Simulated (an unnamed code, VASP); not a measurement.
## Two plane-wave programs on HfN

```
CELL_PARAMETERS angstrom
0.00000 2.70030 2.45482
2.20934 0.00000 2.45482
2.20934 2.70030 0.00000
ATOMIC_POSITIONS crystal
Hf 0.00000 0.00000 0.00000
N 0.75000 0.75000 0.75000
```

Change from the starting cell: strain -0.1000 x Voigt [1, -1, 0, 0, 0, 0], atoms carried along.

Alike in both runs: task single point; functional LDA; k mesh 16 × 16 × 16; occupations gaussian, width 0.15 eV; no spin polarisation.

|  | VASP | unnamed code |
| --- | --- | --- |
| version | VASP 6.6.1 | unnamed code |
| potentials or method | VASP PAW LDA potentials, release 64 (Hf_pv, N) | scalar-relativistic, plane waves, PAW |
| plane-wave cutoff (eV) | 520 | 420 |
| valence electrons in the cell | 15 | 31 |

VASP gave:

* gap on the k mesh at the Fermi level (eV): none
* pressure (GPa): -9.8
* traceless stress, the component that is largest in VASP (GPa): -14.68

Task: What did the unnamed code give for the same quantities?

Result: gap on the k mesh at the Fermi level (eV): none; pressure (GPa): -9.4; traceless stress, the component that is largest in VASP (GPa): -14.66.

LDA's correlation is that of Perdew and Zunger in VASP and of Perdew and Wang (1992) in the unnamed code. A gap of «none» marks a metal or a gap that the smearing closes. VASP's potentials hold 15 valence electrons a cell and the unnamed code's 31, so a difference there can come from the potentials and not from the codes.

Spin-orbit coupling is off throughout.

How long it took:

- unnamed code: 53 s of wall time on 1 thread of an Intel Xeon at 2.7 GHz, started by `dft run input.yaml --threads 1 --pin off --max-ram 2560MiB --backend cpu --events-out ev --progress --plain --runs-dir out`.

Each time is that of a single run on a shared host, so it is rough. A run may also have computed things that aren't shown. The unnamed code was a development build.
